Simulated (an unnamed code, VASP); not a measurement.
## Cu: VASP beside the unnamed code

File INCAR:

```
SYSTEM = Cu
PREC = Accurate ; ENCUT = 520
EDIFF = 1E-6 ; ISMEAR = 0
SIGMA = 0.15 ; LREAL = .FALSE.
LASPH = .TRUE. ; NELM = 60
ALGO = Normal ; ISIF = 2
LWAVE = .FALSE. ; LCHARG = .FALSE.
GGA = PS ; NBANDS = 12
```

File KPOINTS:

```
regular mesh
0
G
  24 24 24
  0 0 0
```

The input POSCAR:

```
Cu
1.0
    0.0000000000      1.9748281943      1.4501163431
    1.9748281943      0.0000000000      1.4501163431
    1.9748281943      1.9748281943      0.0000000000
Cu
1
Direct
    0.0000000000      0.0000000000      0.0000000000
```

Input for the unnamed code:

```yaml
crystal:
  lattice:
    - [0.0, 1.9748281943, 1.4501163431]
    - [1.9748281943, 0.0, 1.4501163431]
    - [1.9748281943, 1.9748281943, 0.0]
  atoms:
    - { symbol: Cu, position: [0.0, 0.0, 0.0] }
basis:
  ecutwfc: 520.0
kpoints:
  mp_grid: { grid: [24, 24, 24] }
hamiltonian:
  xc: pbesol
  pseudopotentials: { kind: paw, paw: { folder: soft_1 } }
scf:
  occupations: { method: gaussian, width: 0.15 }
output:
  forces: true
  stress: true
  eigenvalues: true
```

Alike in both runs: task single point; functional PBEsol; k mesh 24 × 24 × 24; occupations gaussian, width 0.15 eV; no spin polarisation.

```csv
,VASP,unnamed code
version,VASP 6.6.1,unnamed code
potentials or method,"VASP PAW PBE potentials, release 64 (Cu)","scalar-relativistic, plane waves, PAW"
plane-wave cutoff (eV),520,520
valence electrons in the cell,11,19
```

VASP gave:

| Property | Result |
| --- | --- |
| gap on the k mesh at the Fermi level (eV) | none |
| pressure (GPa) | 1.4 |
| traceless stress, the component that is largest in VASP (GPa) | 0.41 |

Question: Estimate the unnamed code's values.

Answer: gap on the k mesh at the Fermi level (eV): none; pressure (GPa): 0.6; traceless stress, the component that is largest in VASP (GPa): 0.40.

VASP's potentials were made for PBE, not for PBEsol, and the unnamed code warns of the same on its side. A gap of «none» marks a metal or a gap that the smearing closes. VASP's potentials hold 11 valence electrons a cell and the unnamed code's 19, so a difference there can come from the potentials and not from the codes.

Run times:

|  | VASP | unnamed code |
| --- | --- | --- |
| wall time | not given | 24 s |
| run on | 1 core | 1 thread |
| processor | Intel Xeon 8259CL | Arm Neoverse N1 |
| launch command | `mpirun -np 1 vasp_std > vasp.out` | `dft run input.yaml --threads 1 --pin off --max-ram 2048MiB --backend cpu --events-out ev --progress --plain --runs-dir out` |

Each run was timed once on a host shared with other jobs, which can slow it. A time includes anything else that the run computed. The unnamed code was a development build.
